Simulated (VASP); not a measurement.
# Al2GaP3 (P3m1) in VASP: single point with PBE

Aim: the single point of Al2GaP3 with PBE.

Program: VASP 6.6.1. These are calculated values, not measurements. Logs are shortened: lines on timing, memory, paths and dates and some standing lists are left out, and cuts for length are marked.

**1. The cell of the first run**

It takes space group P3m1 (No. 156, trigonal). The conventional cell has a = 3.891 Å, b = 3.891 Å, c = 9.498 Å, α = 90.00°, β = 90.00°, γ = 120.00°. Within 3.1 Å of Al (site symmetry 3m) lie 4 P at 2.38 Å. Within 3.1 Å of Al (site symmetry 3m) lie 4 P at 2.38 Å. Ga (site symmetry 3m) has 4 P at 2.38 Å within 3.1 Å. P (site symmetry 3m) has 3 Al at 2.38 Å and 1 Ga at 2.38 Å within 3.1 Å. Within 3.1 Å of P (site symmetry 3m) lie 1 Al at 2.38 Å and 3 Ga at 2.38 Å. P (site symmetry 3m) has 4 Al at 2.38 Å within 3.1 Å.

**2. Single point, PBE**

INCAR

```
SYSTEM = Al2GaP3
PREC = Accurate ; ENCUT = 500
EDIFF = 1E-6 ; ISMEAR = 0
SIGMA = 0.1 ; LREAL = .FALSE.
LASPH = .TRUE. ; NELM = 120
ALGO = Normal ; ISIF = 2
LWAVE = .FALSE. ; LCHARG = .FALSE.
GGA = PE ; NBANDS = 26
GGA_COMPAT = .FALSE.
```

KPOINTS

```
Automatic mesh
0
G
  6 6 2
  0 0 0
```

POSCAR

```
Al2GaP3
1.0
    3.8911435802      0.0000000000      0.0000000000
   -1.9455717901      3.3698291903      0.0000000000
    0.0000000000      0.0000000000      9.4979226103
Al Ga P
2 1 3
Direct
    0.3333333333      0.6666666667      0.3329845507
    0.6666666667      0.3333333333      0.6662466981
    0.0000000000      0.0000000000      0.9999494332
    0.0000000000      0.0000000000      0.2507398965
    0.6666666667      0.3333333333      0.9164228416
    0.3333333333      0.6666666667      0.5836565799
```

Potentials or basis: VASP PAW PBE potentials, release 64 (Al, Ga_d, P).

The run is started by

```bash
cat potpaw_PBE.64/Al/POTCAR potpaw_PBE.64/Ga_d/POTCAR potpaw_PBE.64/P/POTCAR > POTCAR
mpirun -np 1 vasp_std > vasp.out
```

OUTCAR:

```text
SYSTEM = Al2GaP3
   PREC = Accurate
   ENCUT = 500
   EDIFF = 1E-6
   ISMEAR = 0
   LREAL = .FALSE.
   LASPH = .TRUE.
   NELM = 120
   ISIF = 2
   GGA = PE

 ion  position               nearest neighbor table
   1  0.333  0.667  0.333-   4 2.38   4 2.38   4 2.38   6 2.38
   2  0.667  0.333  0.666-   5 2.38   6 2.38   6 2.38   6 2.38
   3  0.000  0.000  1.000-   4 2.38   5 2.38   5 2.38   5 2.38
   4  0.000  0.000  0.251-   1 2.38   1 2.38   1 2.38   3 2.38
   5  0.667  0.333  0.916-   2 2.38   3 2.38   3 2.38   3 2.38
   6  0.333  0.667  0.584-   2 2.38   2 2.38   2 2.38   1 2.38

  LATTYP: Found a hexagonal cell.
 ALAT       =     3.8911435802
 C/A-ratio  =     2.4409077729

  Lattice vectors:

 A1 = (   3.8911435802,   0.0000000000,   0.0000000000)
 A2 = (  -1.9455717901,   3.3698291903,   0.0000000000)
 A3 = (   0.0000000000,   0.0000000000,   9.4979226103)

Analysis of symmetry for initial positions (statically):
=====================================================================
 Subroutine PRICEL returns:
 Original cell was already a primitive cell.

 Routine SETGRP: Setting up the symmetry group for a
 hexagonal supercell.

 Subroutine GETGRP returns: Found  6 space group operations
 (whereof  6 operations were pure point group operations)
 out of a pool of 24 trial point group operations.

The static configuration has the point symmetry C_3v.

Analysis of symmetry for dynamics (positions and initial velocities):
=====================================================================
 Subroutine PRICEL returns:
 Original cell was already a primitive cell.

 Routine SETGRP: Setting up the symmetry group for a
 hexagonal supercell.

 Subroutine GETGRP returns: Found  6 space group operations
 (whereof  6 operations were pure point group operations)
 out of a pool of 24 trial point group operations.

The dynamic configuration has the point symmetry C_3v.

 Subroutine INISYM returns: Found  6 space group operations
 (whereof  6 operations are pure point group operations),
 and found     1 'primitive' translations

----------------------------------------------------------------------------------------

                                     Primitive cell

  volume of cell :     124.5414

  direct lattice vectors                    reciprocal lattice vectors
     3.891143580  0.000000000  0.000000000     0.256993858  0.148375473  0.000000000
    -1.945571790  3.369829190  0.000000000     0.000000000  0.296750946  0.000000000
[... 85 lines left out ...]
   NSW    =      0    number of steps for IOM
   IBRION =     -1    ionic relax: 0-MD 1-quasi-New 2-CG
   NFREE  =      0    steps in history (QN), initial steepest desc. (CG)
   ISIF   =      2    stress and relaxation
   ISYM   =      2    0-nonsym 1-usesym 2-fastsym
   POTIM  = 0.5000    time-step for ionic-motion
   TEBEG  =    0.0;   TEEND  =   0.0 temperature during run
   PSTRESS=    0.0 pullay stress
   NELECT =      34.0000    total number of electrons
   NUPDOWN=      -1.0000    fix difference up-down
   EMIN   =  10.00;   EMAX   =-10.00  energy-range for DOS
   EFERMI =   0.00;   METHOD = LEGACY
   ISMEAR =     0;   SIGMA  =   0.10  broadening in eV -4-tet -1-fermi 0-gaus
   EFERMI_NEDOS =   21; number of points for ismear=-14 and -15
   IALGO  =     38    algorithm
   IMIX   =      4    mixing-type and parameters
     AMIX     =   0.40;   BMIX     =  1.00
     AMIX_MAG =   1.60;   BMIX_MAG =  1.00
  volume/ion in A,a.u.               =      20.76       140.07
  Fermi-wavevector in a.u.,A,eV,Ry     =   1.062013  2.006914 15.345628  1.127872
  Thomas-Fermi vector in A             =   2.197449
   LORBIT       =      0    0 simple, 1 ext, 2 COOP (PROOUT), +10 PAW based schemes
   GGA     = PE    functional components
   LHFCALC =     F    Hartree Fock is set to
   AEXX    =    0.0000 exact exchange contribution
   IVDW    =     0    specifies the selected vdW correction
   LEPSILON=     F    determine dielectric tensor
   LRPA    =     F    only Hartree local field effects (RPA)
 non-spin polarized calculation
 Gauss-broadening in eV      SIGMA  =   0.10
  energy-cutoff  :      500.00
  volume of cell :      124.54
 maximum number of plane-waves:      3198
   NGX = 15   NGY = 15   NGZ = 35

 number of electron      34.0000014 magnetization

 Free energy of the ion-electron system (eV)
  ---------------------------------------------------
  ext. energy  EPLUGINS =         0.00000000
  ---------------------------------------------------
  free energy    TOTEN  =       -29.85580988 eV

  energy without entropy =      -29.85580988  energy(sigma->0) =      -29.85580988

 E-fermi :   4.9065     XC(G=0):  -9.3264

 val. band max:        4.4208236955   @ k =   0.0000   0.0000   0.0000
 cond. band min:       6.0262983036   @ k =   0.5000   0.0000   0.0000
 fundamental gap:      1.6054746081
 Fermi energy:         4.9064600758

 k-point     1 :       0.0000    0.0000    0.0000
  band No.  band energies     occupation
      1      -9.8607      2.00000
      2      -9.8095      2.00000
      3      -9.8095      2.00000
      4      -9.7319      2.00000
      5      -9.7319      2.00000
      6      -7.3252      2.00000
[... 395 lines left out ...]
     25      11.0239      0.00000
     26      11.2234      0.00000

------------------------ aborting loop because EDIFF is reached ----------------------------------------

  FORCE on cell =-STRESS in cart. coord.  units (eV):
  Direction    XX          YY          ZZ          XY          YZ          ZX
  --------------------------------------------------------------------------------------
  -------------------------------------------------------------------------------------
  Total        0.2784309      0.2784309      0.4538938      0.0000000      0.0000000      0.0000000
  in kB        3.5819066      3.5819066      5.8391696      0.0000000      0.0000000      0.0000000
  external PRESSURE =       4.3343276 kB  Pullay stress =       0.0000000 kB

 VOLUME and BASIS-vectors are now :
 -----------------------------------------------------------------------------
  energy-cutoff  :      500.00
  volume of cell :      124.54
      direct lattice vectors                 reciprocal lattice vectors
     3.891143580  0.000000000  0.000000000     0.256993858  0.148375473  0.000000000
    -1.945571790  3.369829190  0.000000000     0.000000000  0.296750946  0.000000000
     0.000000000  0.000000000  9.497922610     0.000000000  0.000000000  0.105286181

 POSITION                                       TOTAL-FORCE (eV/Angst)
 -----------------------------------------------------------------------------------
     -0.00000      2.24655      3.16266         0.000000     -0.000000      0.003403
      1.94557      1.12328      6.32796        -0.000000     -0.000000      0.020328
      0.00000      0.00000      9.49744        -0.000000     -0.000000      0.008134
      0.00000      0.00000      2.38151         0.000000      0.000000      0.006030
      1.94557      1.12328      8.70411        -0.000000     -0.000000     -0.030801
     -0.00000      2.24655      5.54353        -0.000000     -0.000000     -0.007094
 -----------------------------------------------------------------------------------
    total drift:                               -0.000001      0.000000      0.000042

  FREE ENERGIE OF THE ION-ELECTRON SYSTEM (eV)
  ---------------------------------------------------
  free  energy   TOTEN  =       -29.8558098780 eV

  energy  without entropy=      -29.8558098780  energy(sigma->0) =      -29.85580988
```

Wall time 26 s (1 thread of Intel Xeon 8481C, shared host); peak memory 0.24 GiB.

Results:

```
Free energy            : -29.8558 eV
Pressure               : 0.4 GPa
Largest force          : 0.031 eV/Å
Band gap on the k mesh : 1.61 eV (least direct gap 2.00 eV)
```

Forces in eV/Å, atoms in the order of the input:
```
Al   0.000  0.000  0.003
Al   0.000  0.000  0.020
Ga   0.000  0.000  0.008
P    0.000  0.000  0.006
P    0.000  0.000 -0.031
P    0.000  0.000 -0.007
```
